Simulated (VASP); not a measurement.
Here is a VASP 6.6.1 calculation.

Contents of INCAR:

```
PREC     = Accurate       # precision mode
ENCUT    = 520            # plane-wave cutoff, eV
EDIFF    = 1E-6           # SCF threshold, eV
ISMEAR   = 0              # smearing method
SIGMA    = 0.1            # smearing width, eV
LREAL    = False          # projectors in reciprocal space
LASPH    = True           # aspherical terms in the spheres
NELM     = 100            # most SCF steps
ALGO     = Normal         # electronic algorithm
ISIF     = 2              # what is computed and relaxed
LWAVE    = False          # write WAVECAR
LCHARG   = False          # write CHGCAR
GGA      = PE             # functional
NBANDS   = 33             # bands
```

KPOINTS

```
Automatic mesh
0
Gamma
  4 4 4
```

File POSCAR:

```
Pd2PtS3
1.0
   -2.9420465800      2.9420465800      3.9662751900
    2.9420465800     -2.9420465800      3.9662751900
    2.9420465800      2.9420465800     -3.9662751900
Pd Pt S
2 1 3
Direct
    0.7500000000      0.2500000000      0.5000000000
    0.2500000000      0.7500000000      0.5000000000
    0.5000000000      0.5000000000      0.0000000000
    0.5000000000      0.0000000000      0.5000000000
    0.0000000000      0.5000000000      0.5000000000
    0.0000000000      0.0000000000      0.0000000000
```

Potentials or basis: VASP PAW PBE potentials, release 64 (Pd, Pt, S).

The run is started by

```sh
$ cat potpaw_PBE.64/Pd/POTCAR potpaw_PBE.64/Pt/POTCAR potpaw_PBE.64/S/POTCAR > POTCAR
$ mpirun -np 1 vasp_std > vasp.out
```

Predict the band gap on the k mesh.

zero (bands 24 and 25 overlap by 0.09 eV).

Predict the pressure.

7.6 GPa.

Stress tensor (GPa, compression positive):
```
-12.29   0.00   0.00
  0.00 -12.29   0.00
  0.00   0.00  47.52
```

Caveat: the stress differs along the axes, from -12 to 48 GPa; spin-orbit coupling is left out, which moves the levels of the heavy elements.

The PBE single point behind this (6 atoms in its input) took 43 s of wall time on one MPI rank of Intel Xeon 6975P-C (Granite Rapids). The host was shared with other jobs, which can slow a run.
